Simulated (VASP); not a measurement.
A run of VASP 6.6.1:

The input POSCAR:

```
CoO
1.0
    0.0000000000      2.2387409719      2.2387409719
    2.2387409719      0.0000000000      2.2387409719
    2.2387409719      2.2387409719      0.0000000000
Co O
1 1
Direct
    0.0000000000      0.0000000000      0.0000000000
    0.2500000000      0.2500000000      0.2500000000
```

INCAR.step1

```
  PREC = Accurate
  ENCUT = 660
  ISMEAR = 0
  SIGMA = 0.02
  LREAL = False
  LASPH = True
  NELM = 200
  LMAXMIX = 4
  LDAU = True
  LDAUTYPE = 2
  LDAUL = 2 -1
  LDAUU = 3.32 0
  LDAUJ = 0 0
  NBANDS = 14
  GGA = PE
  ALGO = Normal
  EDIFF = 1E-5
  LWAVE = True
  LCHARG = False
  GGA_COMPAT = False
```

File INCAR.step2:

```
  PREC = Accurate
  ENCUT = 660
  EDIFF = 1E-6
  ISMEAR = 0
  SIGMA = 0.02
  LREAL = False
  LASPH = True
  NELM = 200
  ALGO = Normal
  ISIF = 2
  LWAVE = False
  LCHARG = False
  LMAXMIX = 4
  LDAU = True
  LDAUTYPE = 2
  LDAUL = 2 -1
  LDAUU = 3.32 0
  LDAUJ = 0 0
  LDAUPRINT = 1
  METAGGA = R2SCAN
  LMIXTAU = True
  NBANDS = 14
  ISTART = 1
  GGA_COMPAT = False
```

Contents of KPOINTS:

```
regular mesh
0
Gamma
  10 10 10
```

Potentials or basis: VASP PAW PBE potentials, release 64 (Co, O).

The run is started by

```sh
$ cat potpaw_PBE.64/Co/POTCAR potpaw_PBE.64/O/POTCAR > POTCAR
$ cp INCAR.step1 INCAR
$ mpirun -np 1 vasp_std > vasp.out
$ cp INCAR.step2 INCAR
$ mpirun -np 1 vasp_std > vasp.out
```

Hardware: 1 thread of Intel Xeon 8481C (shared host).

Q: How long does it take, and how much memory?

A: Wall time 88 s on 1 thread of Intel Xeon 8481C (shared host), peak memory 0.18 GiB. Counts: k points 47.
